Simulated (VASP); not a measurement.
# CaSnF4 (P4/mmm) in VASP: notebook

The runs below take CaSnF4 through single point, with LDA.

Everything below comes from runs of VASP 6.6.1. Logs are shortened: lines on timing, memory, paths and dates and some standing lists are left out, and cuts for length are marked.

## (1) The cell of the first run

It takes space group P4/mmm (No. 123, tetragonal). Conventional cell: a = 4.098 Å, b = 4.098 Å, c = 5.521 Å, α = 90.00°, β = 90.00°, γ = 90.00°. Within 3.2 Å of Ca (site symmetry 4/mmm) lie 8 F at 2.42 Å. Within 3.3 Å of Sn (site symmetry 4/mmm) lie 8 F at 2.52 Å. F (site symmetry 2mm) has 2 Ca at 2.42 Å and 2 Sn at 2.52 Å and 6 F at 2.59 to 2.93 Å within 3.2 Å.

## (2) Single point, LDA

File INCAR:

```
ALGO = Normal ; EDIFF = 1E-6
ENCUT = 600 ; GGA = CA
GGA_COMPAT = False ; ISIF = 2
ISMEAR = 0 ; LASPH = True
LCHARG = False ; LREAL = False
LWAVE = False ; NBANDS = 35
NELM = 120 ; PREC = Accurate
SIGMA = 0.01
```

File KPOINTS:

```
k-points
0
Gamma
  4 4 3
```

File POSCAR:

```
CaSnF4
1.0
    4.0976611209      0.0000000000      0.0000000000
    0.0000000000      4.0976611209      0.0000000000
    0.0000000000      0.0000000000      5.5206462984
Ca Sn F
1 1 4
Direct
    0.0000000000      0.0000000000      0.5000000000
    0.5000000000      0.5000000000      0.0000000000
    0.5000000000      0.0000000000      0.2657000000
    0.5000000000      0.0000000000      0.7343000000
    0.0000000000      0.5000000000      0.7343000000
    0.0000000000      0.5000000000      0.2657000000
```

Potentials or basis: VASP PAW LDA potentials, release 64 (Ca_sv, Sn_d, F).

Run with:

```bash
$ cat potpaw_LDA.64/Ca_sv/POTCAR potpaw_LDA.64/Sn_d/POTCAR potpaw_LDA.64/F/POTCAR > POTCAR
$ mpirun -np 1 vasp_std > vasp.out
```

OUTCAR:

```text
EDIFF = 1E-6
   ENCUT = 600
   GGA = CA
   ISIF = 2
   ISMEAR = 0
   LASPH = True
   LREAL = False
   NELM = 120
   PREC = Accurate

 ion  position               nearest neighbor table
   1  0.000  0.000  0.500-   3 2.42   4 2.42   5 2.42   6 2.42   5 2.42   6 2.42   3 2.42   4 2.42

   2  0.500  0.500  0.000-   3 2.52   4 2.52   5 2.52   6 2.52   3 2.52   4 2.52   5 2.52   6 2.52

   3  0.500  0.000  0.266-   1 2.42   1 2.42   2 2.52   2 2.52
   4  0.500  0.000  0.734-   1 2.42   1 2.42   2 2.52   2 2.52
   5  0.000  0.500  0.734-   1 2.42   1 2.42   2 2.52   2 2.52
   6  0.000  0.500  0.266-   1 2.42   1 2.42   2 2.52   2 2.52

  LATTYP: Found a simple tetragonal cell.
 ALAT       =     4.0976611209
 C/A-ratio  =     1.3472676572

  Lattice vectors:

 A1 = (   4.0976611209,   0.0000000000,   0.0000000000)
 A2 = (   0.0000000000,   4.0976611209,   0.0000000000)
 A3 = (   0.0000000000,   0.0000000000,   5.5206462984)

Analysis of symmetry for initial positions (statically):
=====================================================================
 Subroutine PRICEL returns:
 Original cell was already a primitive cell.

 Routine SETGRP: Setting up the symmetry group for a
 simple tetragonal supercell.

 Subroutine GETGRP returns: Found 16 space group operations
 (whereof 16 operations were pure point group operations)
 out of a pool of 16 trial point group operations.

The static configuration has the point symmetry D_4h.

Analysis of symmetry for dynamics (positions and initial velocities):
=====================================================================
 Subroutine PRICEL returns:
 Original cell was already a primitive cell.

 Routine SETGRP: Setting up the symmetry group for a
 simple tetragonal supercell.

 Subroutine GETGRP returns: Found 16 space group operations
 (whereof 16 operations were pure point group operations)
 out of a pool of 16 trial point group operations.

The dynamic configuration has the point symmetry D_4h.

 Subroutine INISYM returns: Found 16 space group operations
 (whereof 16 operations are pure point group operations),
 and found     1 'primitive' translations

[... 88 lines left out ...]
   NELM   =    120;   NELMIN=  2; NELMDL= -5     # of ELM steps
   EDIFF  = 0.1E-05   stopping-criterion for ELM
   LREAL  =      F    real-space projection
   EDIFFG = 0.1E-04   stopping-criterion for IOM
   NSW    =      0    number of steps for IOM
   IBRION =     -1    ionic relax: 0-MD 1-quasi-New 2-CG
   NFREE  =      0    steps in history (QN), initial steepest desc. (CG)
   ISIF   =      2    stress and relaxation
   ISYM   =      2    0-nonsym 1-usesym 2-fastsym
   POTIM  = 0.5000    time-step for ionic-motion
   TEBEG  =    0.0;   TEEND  =   0.0 temperature during run
   PSTRESS=    0.0 pullay stress
   NELECT =      52.0000    total number of electrons
   NUPDOWN=      -1.0000    fix difference up-down
   EMIN   =  10.00;   EMAX   =-10.00  energy-range for DOS
   EFERMI =   0.00;   METHOD = LEGACY
   ISMEAR =     0;   SIGMA  =   0.01  broadening in eV -4-tet -1-fermi 0-gaus
   EFERMI_NEDOS =   21; number of points for ismear=-14 and -15
   IALGO  =     38    algorithm
   IMIX   =      4    mixing-type and parameters
     AMIX     =   0.40;   BMIX     =  1.00
     AMIX_MAG =   1.60;   BMIX_MAG =  1.00
  volume/ion in A,a.u.               =      15.45       104.26
  Fermi-wavevector in a.u.,A,eV,Ry     =   1.350170  2.551452 24.802881  1.822960
  Thomas-Fermi vector in A             =   2.477697
   LORBIT       =      0    0 simple, 1 ext, 2 COOP (PROOUT), +10 PAW based schemes
   GGA     = CA    functional components
   LHFCALC =     F    Hartree Fock is set to
   AEXX    =    0.0000 exact exchange contribution
   IVDW    =     0    specifies the selected vdW correction
   LEPSILON=     F    determine dielectric tensor
   LRPA    =     F    only Hartree local field effects (RPA)
 non-spin polarized calculation
 Gauss-broadening in eV      SIGMA  =   0.01
  energy-cutoff  :      600.00
  volume of cell :       92.70
 maximum number of plane-waves:      3120
 NGX is ok and might be reduce to    36

 number of electron      51.9999994 magnetization

 Free energy of the ion-electron system (eV)
  ---------------------------------------------------
  ext. energy  EPLUGINS =         0.00000000
  ---------------------------------------------------
  free energy    TOTEN  =       -34.43899770 eV

  energy without entropy =      -34.43899770  energy(sigma->0) =      -34.43899770

 E-fermi :   1.8391     XC(G=0): -10.1005

 val. band max:        1.7668359929   @ k =   0.5000   0.5000   0.3333
 cond. band min:       5.0575582786   @ k =   0.0000   0.0000   0.3333
 fundamental gap:      3.2907222856
 Fermi energy:         1.8390661403

 k-point     1 :       0.0000    0.0000    0.0000
  band No.  band energies     occupation
      1     -36.3015      2.00000
      2     -19.9925      2.00000
      3     -19.9099      2.00000
      4     -19.6845      2.00000
      5     -19.2303      2.00000
      6     -18.1087      2.00000
[... 445 lines left out ...]
     34       9.6895      0.00000
     35       9.8823      0.00000

------------------------ aborting loop because EDIFF is reached ----------------------------------------

  FORCE on cell =-STRESS in cart. coord.  units (eV):
  Direction    XX          YY          ZZ          XY          YZ          ZX
  --------------------------------------------------------------------------------------
  -------------------------------------------------------------------------------------
  Total       -5.0556722     -5.0556722     -2.1293848      0.0000000      0.0000000     -0.0000000
  in kB      -87.3831082    -87.3831082    -36.8046528      0.0000000      0.0000000     -0.0000000
  external PRESSURE =     -70.5236231 kB  Pullay stress =       0.0000000 kB

 VOLUME and BASIS-vectors are now :
 -----------------------------------------------------------------------------
  energy-cutoff  :      600.00
  volume of cell :       92.70
      direct lattice vectors                 reciprocal lattice vectors
     4.097661121  0.000000000  0.000000000     0.244041655  0.000000000  0.000000000
     0.000000000  4.097661121  0.000000000     0.000000000  0.244041655  0.000000000
     0.000000000  0.000000000  5.520646298     0.000000000  0.000000000  0.181138212

 POSITION                                       TOTAL-FORCE (eV/Angst)
 -----------------------------------------------------------------------------------
      0.00000      0.00000      2.76032         0.000000      0.000000      0.000000
      2.04883      2.04883      0.00000         0.000000      0.000000      0.000000
      2.04883      0.00000      1.46684         0.000000      0.000000     -0.127158
      2.04883      0.00000      4.05381         0.000000      0.000000      0.127158
      0.00000      2.04883      4.05381         0.000000     -0.000000      0.127158
      0.00000      2.04883      1.46684        -0.000000     -0.000000     -0.127158
 -----------------------------------------------------------------------------------
    total drift:                                0.000000      0.000000      0.000000

  FREE ENERGIE OF THE ION-ELECTRON SYSTEM (eV)
  ---------------------------------------------------
  free  energy   TOTEN  =       -34.4389976997 eV

  energy  without entropy=      -34.4389976997  energy(sigma->0) =      -34.43899770
```

OSZICAR:

```text
N       E                     dE             d eps       ncg     rms          rms(c)
DAV:   1     0.716702669194E+03    0.71670E+03   -0.28375E+04   859   0.203E+03
DAV:   2     0.651190699361E+02   -0.65158E+03   -0.61596E+03   939   0.580E+02
DAV:   3    -0.318662460934E+02   -0.96985E+02   -0.95509E+02   915   0.196E+02
DAV:   4    -0.376161650731E+02   -0.57499E+01   -0.57264E+01  1228   0.467E+01
DAV:   5    -0.377891823082E+02   -0.17302E+00   -0.17264E+00  1295   0.660E+00    0.107E+01
DAV:   6    -0.346513224964E+02    0.31379E+01   -0.12305E+01  1116   0.220E+01    0.431E+00
DAV:   7    -0.345170347135E+02    0.13429E+00   -0.66123E-01  1093   0.560E+00    0.227E+00
DAV:   8    -0.344366020819E+02    0.80433E-01   -0.16782E-01  1137   0.621E+00    0.354E-01
DAV:   9    -0.344383631746E+02   -0.17611E-02   -0.28941E-02  1105   0.117E+00    0.157E-01
DAV:  10    -0.344389231697E+02   -0.56000E-03   -0.30440E-03  1254   0.564E-01    0.635E-02
DAV:  11    -0.344389765012E+02   -0.53332E-04   -0.37419E-04  1071   0.153E-01    0.237E-02
DAV:  12    -0.344389973979E+02   -0.20897E-04   -0.42440E-05  1160   0.553E-02    0.564E-03
DAV:  13    -0.344389976997E+02   -0.30180E-06   -0.41475E-06  1079   0.149E-02
   1 F= -.34438998E+02 E0= -.34438998E+02  d E =-.516687E-26
```

stdout:

```text
POSCAR found type information on POSCAR CaSnF
 POSCAR found :  3 types and       6 ions
 scaLAPACK will be used
 LDA part: xc-table for (Slater(with rela. corr.)+CA(PZ))
 , standard interpolation
 POSCAR, INCAR and KPOINTS ok, starting setup
 FFT: planning ... GRIDC
 FFT: planning ... GRID_SOFT
 FFT: planning ... GRID
 WAVECAR not read
 entering main loop
```

Run time: 29 s. Hardware: 1 thread of Intel Xeon 8481C, shared host; peak memory 0.21 GiB.

Results:

```
Free energy            : -34.4390 eV
Pressure               : -7.1 GPa
Largest force          : 0.127 eV/Å
Band gap on the k mesh : 3.29 eV (least direct gap 3.98 eV)
```

Forces on the atoms (eV/Å):
```
Ca   0.000  0.000  0.000
Sn   0.000  0.000  0.000
F    0.000  0.000 -0.127
F    0.000  0.000  0.127
F    0.000  0.000  0.127
F    0.000  0.000 -0.127
```

Caveat: the stress differs along the axes, from -9 to -4 GPa; spin-orbit coupling is left out, which moves the levels of the heavy elements.

## (3) Single point, LDA

File INCAR:

```
SYSTEM = CaSnF4
ALGO = Normal
EDIFF = 1E-6
ENCUT = 600
GGA = CA
GGA_COMPAT = .FALSE.
ISIF = 2
ISMEAR = 0
LASPH = .TRUE.
LCHARG = .FALSE.
LREAL = .FALSE.
LWAVE = .FALSE.
NBANDS = 35
NELM = 120
PREC = Accurate
SIGMA = 0.01
```

File KPOINTS:

```
k-points
0
G
  4 4 3
  0 0 0
```

POSCAR, as its differences from that of step 2:

```diff
@@ -2,5 +2,5 @@
 1.0
-    4.0976611209      0.0000000000      0.0000000000
-    0.0000000000      4.0976611209      0.0000000000
-    0.0000000000      0.0000000000      5.5206462984
+    4.0500095778      0.0000000000      0.0000000000
+    0.0000000000      4.0500095778      0.0000000000
+    0.0000000000      0.0000000000      5.6513200197
 Ca Sn F
```

Potentials or basis: VASP PAW LDA potentials, release 64 (Ca_sv, Sn_d, F).

Run with:

```bash
$ cat potpaw_LDA.64/Ca_sv/POTCAR potpaw_LDA.64/Sn_d/POTCAR potpaw_LDA.64/F/POTCAR > POTCAR
$ mpirun -np 1 vasp_std > vasp.out
```

OUTCAR:

```text
SYSTEM = CaSnF4
   EDIFF = 1E-6
   ENCUT = 600
   GGA = CA
   ISIF = 2
   ISMEAR = 0
   LASPH = .TRUE.
   LREAL = .FALSE.
   NELM = 120
   PREC = Accurate

 ion  position               nearest neighbor table
   1  0.000  0.000  0.500-   3 2.42   4 2.42   5 2.42   6 2.42   5 2.42   6 2.42   3 2.42   4 2.42

   2  0.500  0.500  0.000-   3 2.52   4 2.52   5 2.52   6 2.52   3 2.52   4 2.52   5 2.52   6 2.52

[... 651 lines left out ...]
  --------------------------------------------------------------------------------------
  -------------------------------------------------------------------------------------
  Total       -4.5441831     -4.5441831     -3.2589789      0.0000000      0.0000000      0.0000000
  in kB      -78.5424425    -78.5424425    -56.3287528      0.0000000      0.0000000      0.0000000
  external PRESSURE =     -71.1378793 kB  Pullay stress =       0.0000000 kB

 VOLUME and BASIS-vectors are now :
 -----------------------------------------------------------------------------
  energy-cutoff  :      600.00
  volume of cell :       92.70
      direct lattice vectors                 reciprocal lattice vectors
     4.050009578  0.000000000  0.000000000     0.246912996  0.000000000  0.000000000
     0.000000000  4.050009578  0.000000000     0.000000000  0.246912996  0.000000000
     0.000000000  0.000000000  5.651320020     0.000000000  0.000000000  0.176949809

 POSITION                                       TOTAL-FORCE (eV/Angst)
 -----------------------------------------------------------------------------------
      0.00000      0.00000      2.82566         0.000000      0.000000      0.000000
      2.02500      2.02500      0.00000         0.000000      0.000000      0.000000
      2.02500      0.00000      1.50156         0.000000      0.000000     -0.074582
      2.02500      0.00000      4.14976         0.000000     -0.000000      0.074582
      0.00000      2.02500      4.14976         0.000000     -0.000000      0.074582
      0.00000      2.02500      1.50156        -0.000000     -0.000000     -0.074582
 -----------------------------------------------------------------------------------
    total drift:                                0.000000     -0.000000     -0.000000

  FREE ENERGIE OF THE ION-ELECTRON SYSTEM (eV)
  ---------------------------------------------------
  free  energy   TOTEN  =       -34.4880167217 eV

  energy  without entropy=      -34.4880167217  energy(sigma->0) =      -34.48801672
```

OSZICAR:

```text
N       E                     dE             d eps       ncg     rms          rms(c)
DAV:   1     0.703003595983E+03    0.70300E+03   -0.28486E+04   870   0.204E+03
DAV:   2     0.607449339524E+02   -0.64226E+03   -0.61079E+03   939   0.573E+02
DAV:   3    -0.320563135588E+02   -0.92801E+02   -0.91490E+02   923   0.193E+02
DAV:   4    -0.376512447716E+02   -0.55949E+01   -0.55705E+01  1218   0.452E+01
DAV:   5    -0.378421091087E+02   -0.19086E+00   -0.19057E+00  1291   0.674E+00    0.107E+01
DAV:   6    -0.347046209823E+02    0.31375E+01   -0.12127E+01  1117   0.219E+01    0.429E+00
DAV:   7    -0.345676164018E+02    0.13700E+00   -0.66904E-01  1082   0.570E+00    0.227E+00
DAV:   8    -0.344856907201E+02    0.81926E-01   -0.16977E-01  1159   0.620E+00    0.363E-01
DAV:   9    -0.344874216596E+02   -0.17309E-02   -0.29313E-02  1047   0.117E+00    0.160E-01
DAV:  10    -0.344879421770E+02   -0.52052E-03   -0.31388E-03  1198   0.573E-01    0.676E-02
DAV:  11    -0.344879963471E+02   -0.54170E-04   -0.44236E-04  1073   0.160E-01    0.236E-02
DAV:  12    -0.344880167609E+02   -0.20414E-04   -0.39683E-05  1190   0.532E-02    0.643E-03
DAV:  13    -0.344880167217E+02    0.39227E-07   -0.46949E-06  1039   0.169E-02
   1 F= -.34488017E+02 E0= -.34488017E+02  d E =-.410329E-87
```

Run time: 22 s. Hardware: 1 thread of Intel Xeon 8481C, shared host; peak memory 0.2 GiB.

What came out:

* Free energy: -34.4880 eV
* Pressure: -7.1 GPa
* Largest force: 0.075 eV/Å
* Band gap on the k mesh: 3.48 eV (least direct gap 3.90 eV)

Forces on the atoms (eV/Å):
```
Ca   0.000  0.000  0.000
Sn   0.000  0.000  0.000
F    0.000  0.000 -0.075
F    0.000  0.000  0.075
F    0.000  0.000  0.075
F    0.000  0.000 -0.075
```

Levels at points of the mesh, in eV from the valence-band top:
| k point | band 22 | band 23 | band 24 | band 25 | band 26 | band 27 | band 28 | band 29 | band 30 | band 31 |
| --- | --- | --- | --- | --- | --- | --- | --- | --- | --- | --- |
| (0.00, 0.00, 0.00) | -2.67 | -2.54 | -2.54 | -2.26 | -1.84 | 4.38 | 5.75 | 6.05 | 6.05 | 6.88 |
| (0.50, 0.00, 0.00) | -3.11 | -3.09 | -2.52 | -2.35 | -0.26 | 3.64 | 5.77 | 6.33 | 6.55 | 6.88 |
| (0.50, 0.50, 0.00) | -2.44 | -2.44 | -2.37 | -2.35 | -0.28 | 4.51 | 4.51 | 5.98 | 6.06 | 6.94 |

Caveat: the cell stands under tension; spin-orbit coupling is left out, which moves the levels of the heavy elements.
